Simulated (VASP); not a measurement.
## Ti3Al: single point with r2SCAN

Crystal: Ti3Al.

```
CELL_PARAMETERS angstrom
5.68713 0.00000 0.00000
-2.84356 4.92520 0.00000
0.00000 0.00000 4.60718
ATOMIC_POSITIONS crystal
Ti 0.83034 0.66067 0.25000
Ti 0.16966 0.83034 0.75000
Ti 0.33933 0.16966 0.25000
Ti 0.16966 0.33933 0.75000
Ti 0.83034 0.16966 0.25000
Ti 0.66067 0.83034 0.75000
Al 0.33333 0.66667 0.25000
Al 0.66667 0.33333 0.75000
```

| Quantity | Value |
| --- | --- |
| Program | VASP 6.6.1 |
| Task | single point |
| Functional | r2SCAN |
| Potentials or basis | VASP PAW PBE potentials, release 64 (Ti_sv, Al) |
| Cutoff | 520 eV |
| k mesh | 9 × 9 × 8 |
| Occupations | gaussian, width 0.1 eV |
| Spin | no spin polarisation |

```yaml
Pressure: 3.6 GPa
Largest_force: 0.073 eV/Å
Band_gap_on_the_k_mesh: zero (bands 39 and 40 overlap by 0.27 eV)
```

Forces in eV/Å, atoms in the order of the input:
```
Ti   0.000 -0.073  0.000
Ti   0.063 -0.037  0.000
Ti   0.063  0.037  0.000
Ti   0.000  0.073  0.000
Ti  -0.063  0.037  0.000
Ti  -0.063 -0.037  0.000
Al   0.000  0.000  0.000
Al   0.000  0.000  0.000
```

Stress tensor (GPa, compression positive):
```
3.87 0.00 0.00
0.00 3.87 0.00
0.00 0.00 3.04
```

Levels at points of the mesh, in eV from the Fermi level:
```
           k point  band 35  band 36  band 37  band 38  band 39  band 40  band 41  band 42  band 43  band 44
(0.00, 0.00, 0.00)    -1.34    -0.97    -0.97    -0.48    -0.44    -0.05     0.90     0.90     0.96     1.09
(0.00, 0.00, 0.50)    -0.76    -0.76    -0.58    -0.58    -0.09    -0.09     0.54     0.54     0.54     0.54
```

Run time: 16 min on 1 thread of Intel(R) Xeon(R) 6975P-C (Granite Rapids), with other jobs on the host, peak memory 0.44 GiB.

Caveat: the cell stands under pressure; the PAW data sets were made with another functional, which shifts forces and pressure a little.
